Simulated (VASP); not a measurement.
Here is a VASP 6.6.1 calculation.

File INCAR:

```
PREC     = Accurate       # precision mode
ENCUT    = 500            # plane-wave cutoff, eV
EDIFF    = 1E-6           # SCF threshold, eV
ISMEAR   = 0              # smearing method
SIGMA    = 0.02           # smearing width, eV
LREAL    = F              # projectors in reciprocal space
LASPH    = T              # aspherical terms in the spheres
NELM     = 120            # most SCF steps
ALGO     = Normal         # electronic algorithm
ISIF     = 2              # what is computed and relaxed
LWAVE    = F              # write WAVECAR
LCHARG   = F              # write CHGCAR
GGA      = PE             # functional
NBANDS   = 11             # bands
GGA_COMPAT= F
```

Contents of KPOINTS:

```
Automatic mesh
0
Gamma
  14 14 14
```

POSCAR

```
BP
1.0
    0.0000000000      2.2511660761      2.2511660761
    2.2511660761      0.0000000000      2.2511660761
    2.2511660761      2.2511660761      0.0000000000
B P
1 1
Direct
    0.0000000000      0.0000000000      0.0000000000
    0.2500000000      0.2500000000      0.2500000000
```

Potentials or basis: VASP PAW PBE potentials, release 64 (B, P).

Run with:

```bash
$ cat potpaw_PBE.64/B/POTCAR potpaw_PBE.64/P/POTCAR > POTCAR
$ mpirun -np 1 vasp_std > vasp.out
```

Estimate the band gap on the k mesh.

1.20 eV (least direct gap 3.44 eV).

What does it give for the pressure?

5.0 GPa.

Caveat: the cell stands under pressure. A k mesh can miss the band edges.

Timing: the PBE single point behind this (2 atoms in its input) took 12 s on one MPI rank of Intel Xeon (Emerald Rapids). The host was shared with other jobs, which can slow a run.
